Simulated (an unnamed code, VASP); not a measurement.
**LiBr: VASP beside the unnamed code**

```
CELL_PARAMETERS angstrom
0.00000 2.65534 2.65534
2.65534 0.00000 2.65534
2.65534 2.65534 0.00000
ATOMIC_POSITIONS crystal
Li 0.00000 0.00000 0.00000
Br 0.50000 0.50000 0.50000
```

Alike in both runs: functional LDA; k mesh 8 × 8 × 8; occupations gaussian, width 0.02 eV; no spin polarisation.

The unnamed code relaxed the structure, and its values are those at the end. VASP's run is a single point on that final structure, the one shown.

|  | VASP | unnamed code |
| --- | --- | --- |
| version | VASP 6.6.1 | unnamed code |
| potentials or method | VASP PAW LDA potentials, release 64 (Li_sv, Br) | scalar-relativistic, plane waves, PAW |
| plane-wave cutoff (eV) | 750 | 420 |
| valence electrons in the cell | 10 | 10 |

```csv
,VASP,unnamed code,unnamed code less VASP
gap on the k mesh at the Fermi level (eV),5.17,5.15,-0.017
least direct gap on the mesh (eV),5.17,5.15,-0.017
pressure (GPa),0.0,0.0,+0.02
```

LDA's correlation is that of Perdew and Zunger in VASP and of Perdew and Wang (1992) in the unnamed code.

Run times:

|  | VASP | unnamed code |
| --- | --- | --- |
| wall time | not given | 3.9 s |
| run on | 1 core | 1 thread |
| processor | Intel Xeon Platinum 8375C (Ice Lake) | not recorded |
| launch command | `mpirun -np 1 vasp_std > vasp.out` | `dft run input.yaml --threads 1 --pin off --max-ram 2560MiB --backend cpu --events-out ev --progress --plain --runs-dir out` |

Each run was timed once on a shared host, so it is rough. The unnamed code's time covers its whole relaxation, of 4 steps. The unnamed code was a development build. These times show the scale of the cost.
